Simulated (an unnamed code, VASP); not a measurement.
## Ga2AsP in VASP and in the unnamed code

File POSCAR:

```
Ga2AsP
1.0
    3.9313280010      0.0000000000      0.0000000000
    0.0000000000      3.9313280010      0.0000000000
    0.0000000000      0.0000000000      5.5531814462
P Ga As
1 2 1
Direct
    0.0000000000      0.0000000000      0.0000000000
    0.0000000000      0.5000000000      0.7585251816
    0.5000000000      0.0000000000      0.2414748184
    0.5000000000      0.5000000000      0.5000000000
```

The input INCAR.step1:

```
SYSTEM = Ga2AsP
PREC = Accurate
ENCUT = 400
EDIFF = 1E-5
ISMEAR = 0
SIGMA = 0.01
LREAL = .FALSE.
LASPH = .TRUE.
NELM = 120
ALGO = Normal
ISIF = 2
LWAVE = .TRUE.
GGA = PE
NBANDS = 26
GGA_COMPAT = .FALSE.
```

INCAR.step2

```
SYSTEM = Ga2AsP
PREC = Accurate
ENCUT = 400
EDIFF = 1E-6
ISMEAR = 0
SIGMA = 0.01
LREAL = .FALSE.
LASPH = .TRUE.
NELM = 120
ALGO = Normal
ISIF = 2
LWAVE = .FALSE.
LCHARG = .TRUE.
GGA = PE
LHFCALC = .TRUE.
HFSCREEN = 0.2079
PRECFOCK = Normal
LELF = .TRUE.
LVHAR = .TRUE.
ISTART = 1
NBANDS = 26
GGA_COMPAT = .FALSE.
```

File KPOINTS:

```
regular mesh
0
G
  4 4 4
  0 0 0
```

Input for the unnamed code:

```yaml
crystal:
  lattice:
    - [3.931328001, 0.0, 0.0]
    - [0.0, 3.931328001, 0.0]
    - [0.0, 0.0, 5.5531814462]
  atoms:
    - { symbol: P, position: [0.0, 0.0, 0.0] }
    - { symbol: Ga, position: [0.0, 0.5, 0.7585251816] }
    - { symbol: As, position: [0.5, 0.5, 0.5] }
    - { symbol: Ga, position: [0.5, 0.0, 0.2414748184] }
kpoints:
  mp_grid: { grid: [4, 4, 4] }
  band_path:
    path:
      - [0.0, 0.0, 0.0]
      - [0.0, 0.5, 0.0]
      - [0.5, 0.5, 0.0]
      - [0.0, 0.0, 0.5]
      - [0.0, 0.5, 0.5]
      - [0.5, 0.5, 0.5]
    npoints: 1
hamiltonian:
  xc: hse06
scf:
  occupations: { method: fixed }
  n_extra_bands: 5
output:
  forces: true
  stress: true
  eigenvalues: true
  write_density: true
  write_potential: true
  elf: true
  volumetric_format: npy
```

Alike in both runs: task single point; functional HSE06; k mesh 4 × 4 × 4; no spin polarisation.

|  | VASP | unnamed code |
| --- | --- | --- |
| version | VASP 6.6.1 | unnamed code |
| potentials or method | VASP PAW PBE potentials, release 64 (P, Ga_d, As) | plane waves, PAW |
| plane-wave cutoff (eV) | 400 | 420 |
| occupations | gaussian, width 0.01 eV | fixed |
| valence electrons in the cell | 36 | 46 |

|  | VASP | unnamed code | unnamed code less VASP |
| --- | --- | --- | --- |
| gap on the k mesh at the Fermi level (eV) | 1.91 | 1.91 | -0.006 |

VASP's potentials hold 36 valence electrons a cell and the unnamed code's 46, so a difference there can come from the potentials and not from the codes. The unnamed code's warnings: stress exchange threshold loose, stress scf threshold loose.

Time and hardware:

|  | VASP | unnamed code |
| --- | --- | --- |
| wall time | not given | 83 s |
| run on | 1 core | 4 threads |
| processor | Intel Xeon 8259CL | Arm Neoverse N1 |
| launch command | `mpirun -np 1 vasp_std > vasp.out` | `dft run input.yaml --threads 4 --pin off --max-ram 3686MiB --backend cpu --events-out ev --progress --plain --runs-dir out` |

Each time is that of a single run on a host shared with other jobs, which can slow it. A time includes anything else that the run computed. The unnamed code was a development build.
